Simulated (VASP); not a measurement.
# SrTl3 (Pm-3m) in VASP: single point with LDA

Aim: the single point of SrTl3 with LDA.

Program: VASP 6.6.1. These are calculated values, not measurements. Logs are shortened: lines on timing, memory, paths and dates and some standing lists are left out, and cuts for length are marked.

## 1. The cell of the first run

It takes space group Pm-3m (No. 221, cubic). Conventional cell: a = 4.944 Å, b = 4.944 Å, c = 4.944 Å, α = 90.00°, β = 90.00°, γ = 90.00°. Sr (site symmetry m-3m) has 12 Tl at 3.50 Å within 4.6 Å. Within 4.6 Å of Tl (site symmetry 4/mmm) lie 4 Sr at 3.50 Å and 8 Tl at 3.50 Å.

## 2. Single point, LDA

INCAR reads:

```
PREC = Accurate
ENCUT = 500
EDIFF = 1E-6
ISMEAR = 1
SIGMA = 0.05
LREAL = False
LASPH = True
NELM = 120
ALGO = Normal
ISIF = 2
LWAVE = False
LCHARG = True
GGA = CA
LELF = True
LVHAR = True
NBANDS = 32
GGA_COMPAT = False
```

KPOINTS reads:

```
Automatic mesh
0
Gamma
  2 2 2
```

POSCAR reads:

```
SrTl3
1.0
    4.9441870000      0.0000000000      0.0000000000
    0.0000000000      4.9441870000      0.0000000000
    0.0000000000      0.0000000000      4.9441870000
Sr Tl
1 3
Direct
    0.0000000000      0.0000000000      0.0000000000
    0.0000000000      0.5000000000      0.5000000000
    0.5000000000      0.0000000000      0.5000000000
    0.5000000000      0.5000000000      0.0000000000
```

Potentials or basis: VASP PAW LDA potentials, release 64 (Sr_sv, Tl_d).

Launch:

```bash
> cat potpaw_LDA.64/Sr_sv/POTCAR potpaw_LDA.64/Tl_d/POTCAR > POTCAR
> mpirun -np 1 vasp_std > vasp.out
```

OUTCAR:

```text
PREC = Accurate
   ENCUT = 500
   EDIFF = 1E-6
   ISMEAR = 1
   LREAL = False
   LASPH = True
   NELM = 120
   ISIF = 2
   GGA = CA

 ion  position               nearest neighbor table
   1  0.000  0.000  0.000-   2 3.50   3 3.50   4 3.50   2 3.50   3 3.50   2 3.50   4 3.50   2 3.50
                             3 3.50   4 3.50   3 3.50   4 3.50
   2  0.000  0.500  0.500-   1 3.50   3 3.50   4 3.50   1 3.50   4 3.50   1 3.50   3 3.50   1 3.50
                             3 3.50   4 3.50   4 3.50   3 3.50
   3  0.500  0.000  0.500-   1 3.50   2 3.50   4 3.50   1 3.50   4 3.50   2 3.50   4 3.50   4 3.50
                             1 3.50   2 3.50   1 3.50   2 3.50
   4  0.500  0.500  0.000-   1 3.50   2 3.50   3 3.50   2 3.50   3 3.50   1 3.50   3 3.50   3 3.50
                             1 3.50   2 3.50   2 3.50   1 3.50

  LATTYP: Found a simple cubic cell.
 ALAT       =     4.9441870000

  Lattice vectors:

 A1 = (   4.9441870000,   0.0000000000,   0.0000000000)
 A2 = (   0.0000000000,   4.9441870000,   0.0000000000)
 A3 = (   0.0000000000,   0.0000000000,   4.9441870000)

Analysis of symmetry for initial positions (statically):
=====================================================================
 Subroutine PRICEL returns:
 Original cell was already a primitive cell.

 Routine SETGRP: Setting up the symmetry group for a
 simple cubic supercell.

 Subroutine GETGRP returns: Found 48 space group operations
 (whereof 48 operations were pure point group operations)
 out of a pool of 48 trial point group operations.

The static configuration has the point symmetry O_h .

Analysis of symmetry for dynamics (positions and initial velocities):
=====================================================================
 Subroutine PRICEL returns:
 Original cell was already a primitive cell.

 Routine SETGRP: Setting up the symmetry group for a
 simple cubic supercell.

 Subroutine GETGRP returns: Found 48 space group operations
 (whereof 48 operations were pure point group operations)
 out of a pool of 48 trial point group operations.

The dynamic configuration has the point symmetry O_h .

 Subroutine INISYM returns: Found 48 space group operations
 (whereof 48 operations are pure point group operations),
 and found     1 'primitive' translations

----------------------------------------------------------------------------------------
[... 74 lines left out ...]
   ENCUT  =  500.0 eV  36.75 Ry    6.06 a.u.   9.01  9.01  9.01*2*pi/ulx,y,z
   NELM   =    120;   NELMIN=  2; NELMDL= -5     # of ELM steps
   EDIFF  = 0.1E-05   stopping-criterion for ELM
   LREAL  =      F    real-space projection
   EDIFFG = 0.1E-04   stopping-criterion for IOM
   NSW    =      0    number of steps for IOM
   IBRION =     -1    ionic relax: 0-MD 1-quasi-New 2-CG
   NFREE  =      0    steps in history (QN), initial steepest desc. (CG)
   ISIF   =      2    stress and relaxation
   ISYM   =      2    0-nonsym 1-usesym 2-fastsym
   POTIM  = 0.5000    time-step for ionic-motion
   TEBEG  =    0.0;   TEEND  =   0.0 temperature during run
   PSTRESS=    0.0 pullay stress
   NELECT =      49.0000    total number of electrons
   NUPDOWN=      -1.0000    fix difference up-down
   EMIN   =  10.00;   EMAX   =-10.00  energy-range for DOS
   EFERMI =   0.00;   METHOD = LEGACY
   ISMEAR =     1;   SIGMA  =   0.05  broadening in eV -4-tet -1-fermi 0-gaus
   EFERMI_NEDOS =   21; number of points for ismear=-14 and -15
   IALGO  =     38    algorithm
   IMIX   =      4    mixing-type and parameters
     AMIX     =   0.40;   BMIX     =  1.00
     AMIX_MAG =   1.60;   BMIX_MAG =  1.00
  volume/ion in A,a.u.               =      30.22       203.90
  Fermi-wavevector in a.u.,A,eV,Ry     =   1.211654  2.289694 19.974788  1.468106
  Thomas-Fermi vector in A             =   2.347163
   LORBIT       =      0    0 simple, 1 ext, 2 COOP (PROOUT), +10 PAW based schemes
   GGA     = CA    functional components
   LHFCALC =     F    Hartree Fock is set to
   AEXX    =    0.0000 exact exchange contribution
   IVDW    =     0    specifies the selected vdW correction
   LEPSILON=     F    determine dielectric tensor
   LRPA    =     F    only Hartree local field effects (RPA)
 non-spin polarized calculation
 Methfessel and Paxton  Order N= 1 SIGMA  =   0.05
  energy-cutoff  :      500.00
  volume of cell :      120.86
 maximum number of plane-waves:      3112
   NGX = 19   NGY = 19   NGZ = 19

 number of electron      48.9999966 magnetization

 Free energy of the ion-electron system (eV)
  ---------------------------------------------------
  ext. energy  EPLUGINS =         0.00000000
  ---------------------------------------------------
  free energy    TOTEN  =       -11.74089887 eV

  energy without entropy =      -11.73548986  energy(sigma->0) =      -11.73909587

 E-fermi :   5.8704     XC(G=0): -10.0905

 val. band max:        5.4203201010   @ k =   0.5000   0.0000   0.0000
 cond. band min:       5.8922390618   @ k =   0.5000   0.5000   0.0000
 fundamental gap:      0.4719189607
 Fermi energy:         5.8704077326

 k-point     1 :       0.0000    0.0000    0.0000
  band No.  band energies     occupation
      1     -29.9204      2.00000
      2     -12.0832      2.00000
      3     -12.0832      2.00000
      4     -12.0832      2.00000
      5      -6.5644      2.00000
      6      -6.5626      2.00000
[... 129 lines left out ...]
     31      10.5078      0.00000
     32      10.5078      0.00000

------------------------ aborting loop because EDIFF is reached ----------------------------------------

  FORCE on cell =-STRESS in cart. coord.  units (eV):
  Direction    XX          YY          ZZ          XY          YZ          ZX
  --------------------------------------------------------------------------------------
  -------------------------------------------------------------------------------------
  Total       -3.6364618     -3.6364618     -3.6364618      0.0000000      0.0000000      0.0000000
  in kB      -48.2064280    -48.2064280    -48.2064280      0.0000000      0.0000000      0.0000000
  external PRESSURE =     -48.2064280 kB  Pullay stress =       0.0000000 kB

 VOLUME and BASIS-vectors are now :
 -----------------------------------------------------------------------------
  energy-cutoff  :      500.00
  volume of cell :      120.86
      direct lattice vectors                 reciprocal lattice vectors
     4.944187000  0.000000000  0.000000000     0.202257722  0.000000000  0.000000000
     0.000000000  4.944187000  0.000000000     0.000000000  0.202257722  0.000000000
     0.000000000  0.000000000  4.944187000     0.000000000  0.000000000  0.202257722

 POSITION                                       TOTAL-FORCE (eV/Angst)
 -----------------------------------------------------------------------------------
      0.00000      0.00000      0.00000         0.000000      0.000000      0.000000
      0.00000      2.47209      2.47209         0.000000      0.000000      0.000000
      2.47209      0.00000      2.47209         0.000000      0.000000      0.000000
      2.47209      2.47209      0.00000         0.000000      0.000000      0.000000
 -----------------------------------------------------------------------------------
    total drift:                                0.000000      0.000000      0.000000

  FREE ENERGIE OF THE ION-ELECTRON SYSTEM (eV)
  ---------------------------------------------------
  free  energy   TOTEN  =       -11.7408988672 eV

  energy  without entropy=      -11.7354898624  energy(sigma->0) =      -11.73909587
```

OSZICAR:

```text
N       E                     dE             d eps       ncg     rms          rms(c)
DAV:   1     0.273586778853E+03    0.27359E+03   -0.24969E+04   256   0.139E+03
DAV:   2    -0.310350195265E+01   -0.27669E+03   -0.26744E+03   296   0.319E+02
DAV:   3    -0.118133153699E+02   -0.87098E+01   -0.86325E+01   344   0.461E+01
DAV:   4    -0.120295531395E+02   -0.21624E+00   -0.21602E+00   360   0.549E+00
DAV:   5    -0.120310009962E+02   -0.14479E-02   -0.14478E-02   312   0.502E-01    0.160E+01
DAV:   6    -0.117828065764E+02    0.24819E+00   -0.51708E-01   304   0.410E+00    0.815E+00
DAV:   7    -0.117450212877E+02    0.37785E-01   -0.19161E-01   304   0.249E+00    0.151E+00
DAV:   8    -0.117408388536E+02    0.41824E-02   -0.22785E-02   312   0.852E-01    0.231E-01
DAV:   9    -0.117409013413E+02   -0.62488E-04   -0.83637E-04   312   0.122E-01    0.888E-02
DAV:  10    -0.117408946137E+02    0.67276E-05   -0.66320E-05   376   0.391E-02    0.226E-02
DAV:  11    -0.117408986173E+02   -0.40036E-05   -0.57111E-06   272   0.124E-02    0.125E-02
DAV:  12    -0.117408988672E+02   -0.24988E-06   -0.42127E-07   168   0.356E-03
   1 F= -.11740899E+02 E0= -.11739096E+02  d E =-.540900E-02
```

stdout:

```text
POSCAR found type information on POSCAR SrTl
 POSCAR found :  2 types and       4 ions
 scaLAPACK will be used
 LDA part: xc-table for (Slater(with rela. corr.)+CA(PZ))
 , standard interpolation
 POSCAR, INCAR and KPOINTS ok, starting setup
 FFT: planning ... GRIDC
 FFT: planning ... GRID_SOFT
 FFT: planning ... GRID
 WAVECAR not read
 entering main loop
```

It took 10 s on 1 thread of Intel Xeon 8481C, shared host; peak memory 0.17 GiB.

Results:

```
Free energy            : -11.7409 eV
Pressure               : -4.8 GPa
Band gap on the k mesh : zero (an odd number of electrons rules out a gap without spin polarisation)
```

Levels at points of the mesh, in eV from the Fermi level:
| k point | band 21 | band 22 | band 23 | band 24 | band 25 | band 26 | band 27 | band 28 | band 29 | band 30 |
| --- | --- | --- | --- | --- | --- | --- | --- | --- | --- | --- |
| (0.00, 0.00, 0.00) | -4.81 | -4.81 | -1.64 | -1.64 | -1.64 | 2.83 | 2.95 | 2.95 | 2.95 | 3.03 |
| (0.50, 0.00, 0.00) | -7.62 | -4.49 | -1.20 | -1.20 | -0.45 | 0.60 | 1.18 | 1.18 | 2.12 | 3.18 |
| (0.50, 0.50, 0.00) | -6.75 | -6.75 | -3.28 | 0.02 | 0.02 | 0.19 | 1.50 | 1.50 | 1.57 | 3.12 |
| (0.50, 0.50, 0.50) | -6.44 | -6.44 | -3.48 | -2.22 | -2.22 | -2.22 | 2.29 | 4.06 | 4.06 | 4.64 |

Caveat: the k points lie up to 0.64 Å⁻¹ apart, too coarse for converged energies and pressures of a metal; spin-orbit coupling is left out, which moves the levels of the heavy elements.

The gap in the log of VASP goes by the Fermi energy; the results here count the filled bands.